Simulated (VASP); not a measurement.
# SnGe2 (Fm-3m) in VASP: single point with PBE

Aim: the single point of SnGe2 with PBE.

All numbers are computed with VASP 6.6.1; they aren't measurements. Logs are shortened: lines on timing, memory, paths and dates and some standing lists are left out, and cuts for length are marked.

**1. The cell of the first run**

The structure is cubic, space group Fm-3m (No. 225). The conventional cell has a = 6.409 Å, b = 6.409 Å, c = 6.409 Å, α = 90.00°, β = 90.00°, γ = 90.00°. Sn (site symmetry m-3m) has 8 Ge at 2.78 Å within 3.7 Å. Within 3.7 Å of Ge (site symmetry -43m) lie 4 Sn at 2.78 Å and 6 Ge at 3.20 Å.

The cell was generated, and may not be a known phase.

**2. Single point, PBE**

Contents of INCAR:

```
ALGO     = Normal         # electronic algorithm
EDIFF    = 1E-6           # SCF threshold, eV
ENCUT    = 500            # plane-wave cutoff, eV
GGA      = PE             # functional
GGA_COMPAT= F            
ISIF     = 2              # what is computed and relaxed
ISMEAR   = 0              # smearing method
LASPH    = T              # aspherical terms in the spheres
LCHARG   = F              # write CHGCAR
LREAL    = F              # projectors in reciprocal space
LWAVE    = F              # write WAVECAR
NBANDS   = 28             # bands
NELM     = 120            # most SCF steps
PREC     = Accurate       # precision mode
SIGMA    = 0.1            # smearing width, eV
```

Contents of KPOINTS:

```
k-points
0
Gamma
  6 6 6
```

Contents of POSCAR:

```
SnGe2
1.0
    0.0000000000      3.2045440400      3.2045440400
    3.2045440400      0.0000000000      3.2045440400
    3.2045440400      3.2045440400      0.0000000000
Sn Ge
1 2
Direct
    0.0000000000      0.0000000000      0.0000000000
    0.2500000000      0.2500000000      0.2500000000
    0.7500000000      0.7500000000      0.7500000000
```

Potentials or basis: VASP PAW PBE potentials, release 64 (Sn_d, Ge_d).

Run with:

```bash
> cat potpaw_PBE.64/Sn_d/POTCAR potpaw_PBE.64/Ge_d/POTCAR > POTCAR
> mpirun -np 1 vasp_std > vasp.out
```

OUTCAR:

```text
EDIFF = 1E-6
   ENCUT = 500
   GGA = PE
   ISIF = 2
   ISMEAR = 0
   LASPH = T
   LREAL = F
   NELM = 120
   PREC = Accurate

 ion  position               nearest neighbor table
   1  0.000  0.000  0.000-   3 2.78   3 2.78   3 2.78   2 2.78   3 2.78   2 2.78   2 2.78   2 2.78

   2  0.250  0.250  0.250-   1 2.78   1 2.78   1 2.78   1 2.78
   3  0.750  0.750  0.750-   1 2.78   1 2.78   1 2.78   1 2.78

  LATTYP: Found a face centered cubic cell.
 ALAT       =     6.4090880800

  Lattice vectors:

 A1 = (   0.0000000000,   3.2045440400,   3.2045440400)
 A2 = (   3.2045440400,   0.0000000000,   3.2045440400)
 A3 = (   3.2045440400,   3.2045440400,   0.0000000000)

Analysis of symmetry for initial positions (statically):
=====================================================================
 Subroutine PRICEL returns:
 Original cell was already a primitive cell.

 Routine SETGRP: Setting up the symmetry group for a
 face centered cubic supercell.

 Subroutine GETGRP returns: Found 48 space group operations
 (whereof 48 operations were pure point group operations)
 out of a pool of 48 trial point group operations.

The static configuration has the point symmetry O_h .

Analysis of symmetry for dynamics (positions and initial velocities):
=====================================================================
 Subroutine PRICEL returns:
 Original cell was already a primitive cell.

 Routine SETGRP: Setting up the symmetry group for a
 face centered cubic supercell.

 Subroutine GETGRP returns: Found 48 space group operations
 (whereof 48 operations were pure point group operations)
 out of a pool of 48 trial point group operations.

The dynamic configuration has the point symmetry O_h .

 Subroutine INISYM returns: Found 48 space group operations
 (whereof 48 operations are pure point group operations),
 and found     1 'primitive' translations

----------------------------------------------------------------------------------------

                                     Primitive cell

  volume of cell :      65.8156

  direct lattice vectors                    reciprocal lattice vectors
     0.000000000  3.204544040  3.204544040    -0.156028438  0.156028438  0.156028438
     3.204544040  0.000000000  3.204544040     0.156028438 -0.156028438  0.156028438
     3.204544040  3.204544040  0.000000000     0.156028438  0.156028438 -0.156028438

  length of vectors
     4.531909643  4.531909643  4.531909643     0.270249181  0.270249181  0.270249181

  position of ions in fractional coordinates (direct lattice)
     0.000000000  0.000000000  0.000000000
     0.250000000  0.250000000  0.250000000
     0.750000000  0.750000000  0.750000000

  ion indices of the primitive-cell ions
   primitive index   ion index
                 1           1
                 2           2
                 3           3

----------------------------------------------------------------------------------------

 KPOINTS: k-points

Automatic generation of k-mesh.
 Grid dimensions read from file:
 generate k-points for:    6    6    6

 Generating k-lattice:

  Cartesian coordinates                     Fractional coordinates (reciprocal lattice)
    -0.026004740  0.026004740  0.026004740     0.166666667  0.000000000  0.000000000
     0.026004740 -0.026004740  0.026004740     0.000000000  0.166666667  0.000000000
     0.026004740  0.026004740 -0.026004740     0.000000000  0.000000000  0.166666667

  Length of vectors
     0.045041530  0.045041530  0.045041530

  Shift w.r.t. Gamma in fractional coordinates (k-lattice)
     0.000000000  0.000000000  0.000000000

 Subroutine IBZKPT returns following result:
 ===========================================

 Found     16 irreducible k-points:

 Following reciprocal coordinates:
            Coordinates               Weight
  0.000000  0.000000  0.000000      1.000000
  0.166667  0.000000  0.000000      8.000000
  0.333333  0.000000  0.000000      8.000000
  0.500000  0.000000  0.000000      4.000000
  0.166667  0.166667  0.000000      6.000000
  0.333333  0.166667  0.000000     24.000000
[... 8 lines left out ...]
 -0.333333  0.333333  0.166667     24.000000
 -0.333333  0.500000  0.166667     12.000000
   k-points           NKPTS =     16   k-points in BZ     NKDIM =     16   number of bands    NBANDS=     28
   number of dos      NEDOS =    301   number of ions     NIONS =      3
   total plane-waves  NPLWV =  46656
   dimension x,y,z NGX =    36 NGY =   36 NGZ =   36
   dimension x,y,z NGXF=    72 NGYF=   72 NGZF=   72
   ions per type =               1   2
   NGX,Y,Z   is equivalent  to a cutoff of  13.21, 13.21, 13.21 a.u.
   NGXF,Y,Z  is equivalent  to a cutoff of  26.41, 26.41, 26.41 a.u.
 SYSTEM =  unknown system
   PREC   = accura    normal or accurate (medium, high low for compatibility)
   ISTART =      0    job   : 0-new  1-cont  2-samecut
   ICHARG =      2    charge: 1-file 2-atom 10-const
   ISPIN  =      1    spin polarized calculation?
   LNONCOLLINEAR =      F non collinear calculations
   LSORBIT =      F    spin-orbit coupling
   LASPH  =      T    aspherical Exc in radial PAW
   ENCUT  =  500.0 eV  36.75 Ry    6.06 a.u.   8.26  8.26  8.26*2*pi/ulx,y,z
   NELM   =    120;   NELMIN=  2; NELMDL= -5     # of ELM steps
   EDIFF  = 0.1E-05   stopping-criterion for ELM
   LREAL  =      F    real-space projection
   EDIFFG = 0.1E-04   stopping-criterion for IOM
   NSW    =      0    number of steps for IOM
   IBRION =     -1    ionic relax: 0-MD 1-quasi-New 2-CG
   NFREE  =      0    steps in history (QN), initial steepest desc. (CG)
   ISIF   =      2    stress and relaxation
   ISYM   =      2    0-nonsym 1-usesym 2-fastsym
   POTIM  = 0.5000    time-step for ionic-motion
   TEBEG  =    0.0;   TEEND  =   0.0 temperature during run
   PSTRESS=    0.0 pullay stress
   NELECT =      42.0000    total number of electrons
   NUPDOWN=      -1.0000    fix difference up-down
   EMIN   =  10.00;   EMAX   =-10.00  energy-range for DOS
   EFERMI =   0.00;   METHOD = LEGACY
   ISMEAR =     0;   SIGMA  =   0.10  broadening in eV -4-tet -1-fermi 0-gaus
   EFERMI_NEDOS =   21; number of points for ismear=-14 and -15
   IALGO  =     38    algorithm
   IMIX   =      4    mixing-type and parameters
     AMIX     =   0.40;   BMIX     =  1.00
     AMIX_MAG =   1.60;   BMIX_MAG =  1.00
  volume/ion in A,a.u.               =      21.94       148.05
  Fermi-wavevector in a.u.,A,eV,Ry     =   1.409446  2.663466 27.028480  1.986537
  Thomas-Fermi vector in A             =   2.531501
   LORBIT       =      0    0 simple, 1 ext, 2 COOP (PROOUT), +10 PAW based schemes
   GGA     = PE    functional components
   LHFCALC =     F    Hartree Fock is set to
   AEXX    =    0.0000 exact exchange contribution
   IVDW    =     0    specifies the selected vdW correction
   LEPSILON=     F    determine dielectric tensor
   LRPA    =     F    only Hartree local field effects (RPA)
 non-spin polarized calculation
 Gauss-broadening in eV      SIGMA  =   0.10
  energy-cutoff  :      500.00
  volume of cell :       65.82
 maximum number of plane-waves:      1687
 NGX is ok and might be reduce to    36

 number of electron      42.0000030 magnetization

 Free energy of the ion-electron system (eV)
  ---------------------------------------------------
  ext. energy  EPLUGINS =         0.00000000
  ---------------------------------------------------
  free energy    TOTEN  =       -11.37135236 eV

  energy without entropy =      -11.35404120  energy(sigma->0) =      -11.36269678

 E-fermi :   7.2320     XC(G=0): -10.6093

 val. band max:        6.9925867345   @ k =   0.1667   0.0000   0.0000
 cond. band min:       7.2519881251   @ k =   0.3333   0.1667   0.0000
 fundamental gap:      0.2594013907
 Fermi energy:         7.2319693136

 k-point     1 :       0.0000    0.0000    0.0000
  band No.  band energies     occupation
      1     -17.5354      2.00000
      2     -17.5354      2.00000
      3     -17.5205      2.00000
      4     -17.5205      2.00000
      5     -17.5205      2.00000
      6     -17.4911      2.00000
[... 20 lines left out ...]
     27      10.5254      0.00000
     28      13.1196      0.00000

 k-point     2 :       0.1667    0.0000    0.0000
  band No.  band energies     occupation
      1     -17.5295      2.00000
      2     -17.5295      2.00000
      3     -17.5205      2.00000
      4     -17.5187      2.00000
      5     -17.5187      2.00000
      6     -17.4930      2.00000
[... 20 lines left out ...]
     27      10.5631      0.00000
     28      14.5063      0.00000

 k-point     3 :       0.3333    0.0000    0.0000
  band No.  band energies     occupation
      1     -17.5168      2.00000
      2     -17.5145      2.00000
      3     -17.5145      2.00000
      4     -17.5132      2.00000
      5     -17.5132      2.00000
      6     -17.4982      2.00000
[... 20 lines left out ...]
     27      13.9841      0.00000
     28      15.9306      0.00000

 k-point     4 :       0.5000    0.0000    0.0000
  band No.  band energies     occupation
      1     -17.5107      2.00000
      2     -17.5086      2.00000
      3     -17.5086      2.00000
      4     -17.5037      2.00000
      5     -17.5037      2.00000
      6     -17.5003      2.00000
[... 20 lines left out ...]
     27      13.8162      0.00000
     28      15.3650      0.00000

 k-point     5 :       0.1667    0.1667    0.0000
  band No.  band energies     occupation
      1     -17.5338      2.00000
      2     -17.5225      2.00000
      3     -17.5220      2.00000
      4     -17.5178      2.00000
      5     -17.5178      2.00000
      6     -17.4936      2.00000
[... 20 lines left out ...]
     27      11.4235      0.00000
     28      13.4344      0.00000

 k-point     6 :       0.3333    0.1667    0.0000
  band No.  band energies     occupation
      1     -17.5271      2.00000
      2     -17.5219      2.00000
      3     -17.5139      2.00000
      4     -17.5133      2.00000
      5     -17.5070      2.00000
      6     -17.4984      2.00000
[... 215 lines left out ...]
      5     -17.5071      2.00000
      6     -17.5020      2.00000
[... 20 lines left out ...]
     27      14.2280      0.00000
     28      15.1908      0.00000

 k-point    14 :       0.5000    0.3333    0.1667
  band No.  band energies     occupation
      1     -17.5229      2.00000
      2     -17.5205      2.00000
      3     -17.5106      2.00000
      4     -17.5074      2.00000
      5     -17.5045      2.00000
      6     -17.5018      2.00000
[... 20 lines left out ...]
     27      14.4153      0.00000
     28      14.7778      0.00000

 k-point    15 :      -0.3333    0.3333    0.1667
  band No.  band energies     occupation
      1     -17.5158      2.00000
      2     -17.5130      2.00000
      3     -17.5125      2.00000
      4     -17.5115      2.00000
      5     -17.5057      2.00000
      6     -17.5043      2.00000
[... 20 lines left out ...]
     27      14.2573      0.00000
     28      15.8074      0.00000

 k-point    16 :      -0.3333    0.5000    0.1667
  band No.  band energies     occupation
      1     -17.5213      2.00000
      2     -17.5213      2.00000
      3     -17.5108      2.00000
      4     -17.5081      2.00000
      5     -17.5071      2.00000
      6     -17.5047      2.00000
[... 20 lines left out ...]
     27      14.2064      0.00000
     28      16.6900      0.00000

------------------------ aborting loop because EDIFF is reached ----------------------------------------

  FORCE on cell =-STRESS in cart. coord.  units (eV):
  Direction    XX          YY          ZZ          XY          YZ          ZX
  --------------------------------------------------------------------------------------
  -------------------------------------------------------------------------------------
  Total        5.1296939      5.1296939      5.1296939     -0.0000000     -0.0000000     -0.0000000
  in kB      124.8743693    124.8743693    124.8743693     -0.0000000     -0.0000000     -0.0000000
  external PRESSURE =     124.8743693 kB  Pullay stress =       0.0000000 kB

 VOLUME and BASIS-vectors are now :
 -----------------------------------------------------------------------------
  energy-cutoff  :      500.00
  volume of cell :       65.82
      direct lattice vectors                 reciprocal lattice vectors
     0.000000000  3.204544040  3.204544040    -0.156028438  0.156028438  0.156028438
     3.204544040  0.000000000  3.204544040     0.156028438 -0.156028438  0.156028438
     3.204544040  3.204544040  0.000000000     0.156028438  0.156028438 -0.156028438

 POSITION                                       TOTAL-FORCE (eV/Angst)
 -----------------------------------------------------------------------------------
      0.00000      0.00000      0.00000         0.000000     -0.000000     -0.000000
      1.60227      1.60227      1.60227        -0.000000     -0.000000     -0.000000
      4.80682      4.80682      4.80682         0.000000      0.000000      0.000000
 -----------------------------------------------------------------------------------
    total drift:                                0.000000      0.000000      0.000000

  FREE ENERGIE OF THE ION-ELECTRON SYSTEM (eV)
  ---------------------------------------------------
  free  energy   TOTEN  =       -11.3713523645 eV

  energy  without entropy=      -11.3540411990  energy(sigma->0) =      -11.36269678
```

Run time: 40 s. Hardware: 1 thread of Intel Xeon (Emerald Rapids), shared host; peak memory 0.21 GiB.

Results:

* Free energy: -11.3714 eV
* Pressure: 12.5 GPa
* Band gap on the k mesh: zero (bands 21 and 22 overlap by 1.37 eV)

Levels at points of the mesh, in eV from the Fermi level:
| k point | band 17 | band 18 | band 19 | band 20 | band 21 | band 22 | band 23 | band 24 | band 25 | band 26 |
| --- | --- | --- | --- | --- | --- | --- | --- | --- | --- | --- |
| (0.00, 0.00, 0.00) | -5.32 | -1.42 | -1.42 | -1.42 | -0.93 | -0.72 | -0.72 | -0.72 | 3.29 | 3.29 |
| (0.50, 0.00, 0.00) | -9.65 | -4.41 | -2.72 | -2.72 | -0.62 | -0.57 | -0.57 | 4.79 | 5.65 | 5.65 |
| (0.50, 0.50, 0.00) | -8.79 | -7.18 | -4.63 | -4.63 | -0.91 | 3.94 | 3.94 | 5.16 | 5.51 | 7.00 |

Caveat: the cell stands under pressure; spin-orbit coupling is left out, which moves the levels of the heavy elements.

The gap in the log of VASP goes by the Fermi energy; the results here count the filled bands.